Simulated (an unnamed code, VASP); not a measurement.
Si in VASP and in the unnamed code

```xyz
4
Lattice="3.8017 0.0000 0.0000 -1.9008 3.2924 0.0000 0.0000 0.0000 6.2887" Properties=species:S:1:pos:R:3 pbc="T T T"
Si    0.0000    2.1949    0.2764
Si    1.9008    1.0975    3.4208
Si    0.0000    2.1949    2.8679
Si    1.9008    1.0975    6.0123
```

Alike in both runs: task single point; functional LDA; k mesh 12 × 12 × 6; occupations gaussian, width 0.03 eV; no spin polarisation.

|  | VASP | unnamed code |
| --- | --- | --- |
| version | VASP 6.6.1 | unnamed code |
| potentials or method | VASP PAW LDA potentials, release 64 (Si), cutoff 520 eV | scalar-relativistic, plane waves, PAW |
| valence electrons in the cell | 16 | 16 |

VASP gave:

- gap on the k mesh at the Fermi level (eV): none
- pressure (GPa): 1.8
- traceless stress, the component that is largest in VASP (GPa): -8.33
- rms of the force components (eV/Å): 1.130

Question: What did the unnamed code give for the same quantities?

Answer: gap on the k mesh at the Fermi level (eV): none; pressure (GPa): 1.7; traceless stress, the component that is largest in VASP (GPa): -8.31; rms of the force components (eV/Å): 1.129.

LDA's correlation is that of Perdew and Zunger in VASP and of Perdew and Wang (1992) in the unnamed code. Atom by atom the forces differ by 0.001 eV/Å (rms over components). A gap of «none» marks a metal or a gap that the smearing closes.

Cost of the runs:

- unnamed code: 3.9 s of wall time on 2 threads of an Arm Neoverse N1, started by `dft run input.yaml --threads 2 --pin off --max-ram 4096MiB --backend cpu --events-out ev --progress --plain --runs-dir out`.

Each run was timed once on a shared host, so it is rough. A time includes anything else that the run computed. The unnamed code was a development build. These times show the scale of the cost.
